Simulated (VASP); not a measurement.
# IrRh5 (P-6m2) in VASP: further runs, part 2 of 2

VASP 6.6.1. The steps go on from the part before.

## Step 3: Single point, PBE (15.59 Å³/atom)

This run uses another cell than the first one, of 15.59 Å³/atom.

File INCAR:

```
PREC = Accurate
ENCUT = 520
EDIFF = 1E-7
ISMEAR = 0
SIGMA = 0.1
LREAL = False
LASPH = True
NELM = 100
ALGO = Fast
ISIF = 2
LWAVE = False
LCHARG = True
GGA = PE
LELF = True
LVHAR = True
NBANDS = 51
```

File KPOINTS:

```
Automatic mesh
0
Gamma
  18 18 4
```

File POSCAR:

```
IrRh5
1.0
    2.8183689079      0.0000000298      0.0000000000
   -1.4091844798      2.4407790565      0.0000000000
    0.0000000000      0.0000000000     13.5973157468
Ir Rh
1 5
Direct
    0.6666666667      0.3333333333      0.5000000000
    0.3333333333      0.6666666667      0.6648653157
    0.3333333333      0.6666666667      0.0000000000
    0.3333333333      0.6666666667      0.3351346843
    0.6666666667      0.3333333333      0.8334782372
    0.6666666667      0.3333333333      0.1665217628
```

Potentials or basis: VASP PAW PBE potentials, release 64 (Ir, Rh_pv).

On the command line:

```bash
cat potpaw_PBE.64/Ir/POTCAR potpaw_PBE.64/Rh_pv/POTCAR > POTCAR
mpirun -np 1 vasp_std > vasp.out
```

OUTCAR:

```text
PREC = Accurate
   ENCUT = 520
   EDIFF = 1E-7
   ISMEAR = 0
   LREAL = False
   LASPH = True
   NELM = 100
   ISIF = 2
   GGA = PE

 ion  position               nearest neighbor table
   1  0.667  0.333  0.500-   2 2.77   4 2.77   2 2.77   4 2.77   2 2.77   4 2.77
   2  0.333  0.667  0.665-   1 2.77   1 2.77   1 2.77   5 2.81   5 2.81   5 2.81
   3  0.333  0.667  0.000-   5 2.79   6 2.79   5 2.79   6 2.79   5 2.79   6 2.79
   4  0.333  0.667  0.335-   1 2.77   1 2.77   1 2.77   6 2.81   6 2.81   6 2.81
   5  0.667  0.333  0.833-   3 2.79   3 2.79   3 2.79   2 2.81   2 2.81   2 2.81
   6  0.667  0.333  0.167-   3 2.79   3 2.79   3 2.79   4 2.81   4 2.81   4 2.81

  LATTYP: Found a hexagonal cell.
 ALAT       =     2.8183689079
 C/A-ratio  =     4.8245336899

  Lattice vectors:

 A1 = (   2.8183689079,   0.0000000298,   0.0000000000)
 A2 = (  -1.4091844798,   2.4407790565,   0.0000000000)
 A3 = (   0.0000000000,   0.0000000000,  13.5973157468)

Analysis of symmetry for initial positions (statically):
=====================================================================
 Subroutine PRICEL returns:
[... 177 lines left out ...]
  free energy    TOTEN  =       -44.39329611 eV

  energy without entropy =      -44.33966252  energy(sigma->0) =      -44.36647931

 E-fermi :   9.6578     XC(G=0): -13.2654

 val. band max:        9.6567790998   @ k =   0.3889   0.0000   0.2500
 cond. band min:       9.6586609800   @ k =   0.3889   0.1667   0.0000
 fundamental gap:      0.0018818802
 Fermi energy:         9.6577717717

 k-point     1 :       0.0000    0.0000    0.0000
  band No.  band energies     occupation
      1     -37.0433      2.00000
      2     -36.9892      2.00000
      3     -36.8979      2.00000
      4     -36.7223      2.00000
      5     -36.6716      2.00000
      6     -36.6716      2.00000
[... 1285 lines left out ...]
     50      13.8736      0.00000
     51      15.2328      0.00000

 [... further k-points ...]
[... 5 lines left out ...]
  --------------------------------------------------------------------------------------
  -------------------------------------------------------------------------------------
  Total      -11.5796274    -11.5796274    -11.5706221      0.0000000      0.0000000      0.0000000
  in kB     -198.3470180   -198.3470180   -198.1927672      0.0000000      0.0000000      0.0000000
  external PRESSURE =    -198.2956011 kB  Pullay stress =       0.0000000 kB

 VOLUME and BASIS-vectors are now :
 -----------------------------------------------------------------------------
  energy-cutoff  :      520.00
  volume of cell :       93.54
      direct lattice vectors                 reciprocal lattice vectors
     2.818368908  0.000000030  0.000000000     0.354815153  0.204852629  0.000000000
    -1.409184480  2.440779056  0.000000000    -0.000000004  0.409705250  0.000000000
     0.000000000  0.000000000 13.597315747     0.000000000  0.000000000  0.073543927

 POSITION                                       TOTAL-FORCE (eV/Angst)
 -----------------------------------------------------------------------------------
      1.40918      0.81359      6.79866         0.000000     -0.000000      0.000000
     -0.00000      1.62719      9.04038        -0.000000      0.000000      0.013895
     -0.00000      1.62719      0.00000        -0.000000      0.000000      0.000000
     -0.00000      1.62719      4.55693         0.000000      0.000000     -0.013895
      1.40918      0.81359     11.33307         0.000000     -0.000000     -0.003485
      1.40918      0.81359      2.26425         0.000000     -0.000000      0.003485
 -----------------------------------------------------------------------------------
    total drift:                                0.000000     -0.000000     -0.000000

  FREE ENERGIE OF THE ION-ELECTRON SYSTEM (eV)
  ---------------------------------------------------
  free  energy   TOTEN  =       -44.3932961075 eV

  energy  without entropy=      -44.3396625186  energy(sigma->0) =      -44.36647931
```

Run time: 9.7 min. Hardware: 1 thread of Intel Xeon 8481C, shared host; peak memory 0.54 GiB.

Results:

```
Free energy            : -44.3933 eV
Pressure               : -19.8 GPa
Largest force          : 0.014 eV/Å
Band gap on the k mesh : zero (bands 42 and 43 overlap by 1.79 eV)
```

Forces in eV/Å, atoms in the order of the input:
```
Ir   0.000  0.000  0.000
Rh   0.000  0.000  0.014
Rh   0.000  0.000  0.000
Rh   0.000  0.000 -0.014
Rh   0.000  0.000 -0.003
Rh   0.000  0.000  0.003
```

Caveat: the cell stands under tension; spin-orbit coupling is left out, which moves the levels of the heavy elements.

## Step 4: Relaxation of shape and atoms at fixed volume, PBE (15.02 Å³/atom)

File INCAR:

```
SYSTEM = IrRh5
ALGO     = Fast           ! electronic algorithm
EDIFF    = 1E-6           ! SCF threshold, eV
EDIFFG   = -0.01          ! ionic threshold
ENCUT    = 600            ! plane-wave cutoff, eV
GGA      = PE             ! functional
IBRION   = 2              ! ionic algorithm
ISIF     = 4              ! what is computed and relaxed
ISMEAR   = 0              ! smearing method
LASPH    = .TRUE.         ! aspherical terms in the spheres
LCHARG   = .FALSE.        ! write CHGCAR
LREAL    = .FALSE.        ! projectors in reciprocal space
LWAVE    = .FALSE.        ! write WAVECAR
NELM     = 80             ! most SCF steps
NSW      = 50             ! ionic steps
PREC     = Accurate       ! precision mode
SIGMA    = 0.1            ! smearing width, eV
```

File KPOINTS:

```
k-points
0
G
  18 18 4
  0 0 0
```

File POSCAR:

```
IrRh5
1.0
    2.7823845494      0.0000000295      0.0000000000
   -1.3911923002      2.4096156882      0.0000000000
    0.0000000000      0.0000000000     13.4439761930
Ir Rh
1 5
Direct
    0.6666666667      0.3333333333      0.5000000000
    0.3333333333      0.6666666667      0.6661772811
    0.3333333333      0.6666666667      0.0000000000
    0.3333333333      0.6666666667      0.3338227189
    0.6666666667      0.3333333333      0.8338874773
    0.6666666667      0.3333333333      0.1661125227
```

On the command line:

```bash
cat potpaw_PBE.64/Ir/POTCAR potpaw_PBE.64/Rh_pv/POTCAR > POTCAR
mpirun -np 1 vasp_std > vasp.out
```

Run time: 1.5 h. Hardware: 1 thread of Oxide Virtual Turin-like, shared host; peak memory 0.57 GiB.

The run converged. Its results:

```
Free energy                  : -44.7476 eV
Energy gained by relaxing    : 0.0 meV/atom
Ionic steps                  : 11
Pressure after relaxing      : -13.4 GPa
Largest force after relaxing : 0.004 eV/Å
Band gap on the k mesh       : zero (bands 42 and 43 overlap by 1.92 eV)
```

Forces in eV/Å, atoms in the order of the input:
```
Ir   0.000  0.000  0.000
Rh   0.000  0.000  0.003
Rh   0.000  0.000  0.000
Rh   0.000  0.000 -0.003
Rh   0.000  0.000 -0.004
Rh   0.000  0.000  0.004
```

Step by step:
| step | energy change (eV) | largest force (eV/Å) | pressure (GPa) | volume (Å³) |
| --- | --- | --- | --- | --- |
| 1 | 0.0000 | 0.0448 | -13.50 | 90.13 |
| 2 | -0.0002 | 0.0216 | -13.49 | 90.13 |
| 3 | -0.0002 | 0.0108 | -13.45 | 90.13 |
| 4 | -0.0002 | 0.0189 | -13.47 | 90.13 |
| 5 | -0.0002 | 0.0129 | -13.43 | 90.13 |
| 6 | -0.0002 | 0.0117 | -13.45 | 90.13 |
| 7 | -0.0002 | 0.0105 | -13.44 | 90.13 |
| 8 | -0.0002 | 0.0114 | -13.48 | 90.13 |
| 9 | -0.0002 | 0.0126 | -13.49 | 90.13 |
| 10 | -0.0002 | 0.0121 | -13.46 | 90.13 |
| 11 | -0.0003 | 0.0040 | -13.43 | 90.13 |

Final structure:
```xyz
6
Lattice="2.7829 0.0000 0.0000 -1.3915 2.4101 0.0000 0.0000 0.0000 13.4389" Properties=species:S:1:pos:R:3 pbc="T T T"
Ir    1.3915    0.8034    6.7194
Rh    0.0000    1.6067    8.9475
Rh    0.0000    1.6067    0.0000
Rh    0.0000    1.6067    4.4914
Rh    1.3915    0.8034   11.2051
Rh    1.3915    0.8034    2.2338
```

Levels at points of the mesh, in eV from the Fermi level:
| k point | band 39 | band 40 | band 41 | band 42 | band 43 | band 44 |
| --- | --- | --- | --- | --- | --- | --- |
| (0.00, 0.00, 0.00) | -1.78 | -1.78 | -0.95 | -0.95 | -0.94 | -0.94 |
| (0.50, 0.00, 0.00) | 0.45 | 0.54 | 0.54 | 0.56 | 0.59 | 0.60 |
| (0.00, 0.00, 0.50) | -1.54 | -1.46 | -1.46 | -0.45 | -0.45 | -0.44 |
| (0.50, 0.00, 0.50) | 0.19 | 0.41 | 0.45 | 0.47 | 0.54 | 0.59 |

Caveat: spin-orbit coupling is left out, which moves the levels of the heavy elements.

## Step 5: Summary

| task | cell | cutoff (eV) | gap on the mesh (eV) | pressure (GPa) | largest force (eV/Å) |
| --- | --- | --- | --- | --- | --- |
| single point | a = 2.783, b = 2.783, c = 13.438 Å, angles 90.0, 90.0, 120.0°, 6 atoms, atomic positions A | 520 | none | -13.3 | 0.02 |
| single point | a = 2.818, b = 2.818, c = 13.597 Å, angles 90.0, 90.0, 120.0°, 6 atoms, atomic positions B | 520 | none | -19.8 | 0.01 |
| relaxation of shape and atoms at fixed volume | relaxed from a = 2.782, b = 2.782, c = 13.444 Å, angles 90.0, 90.0, 120.0°, 6 atoms, atomic positions C | 600 | none | -13.4 | - |

Alike in all rows: level PBE; potentials or basis VASP PAW PBE potentials, release 64 (Ir, Rh_pv); no spin polarisation; k mesh 18 × 18 × 4; smearing gaussian 0.1 eV.

Caveats: spin-orbit coupling is left out, which moves the levels of the heavy elements; the cell stands under tension (at least some runs).

Total energies depend on the potentials used, so only differences within one code and one set of settings carry meaning.
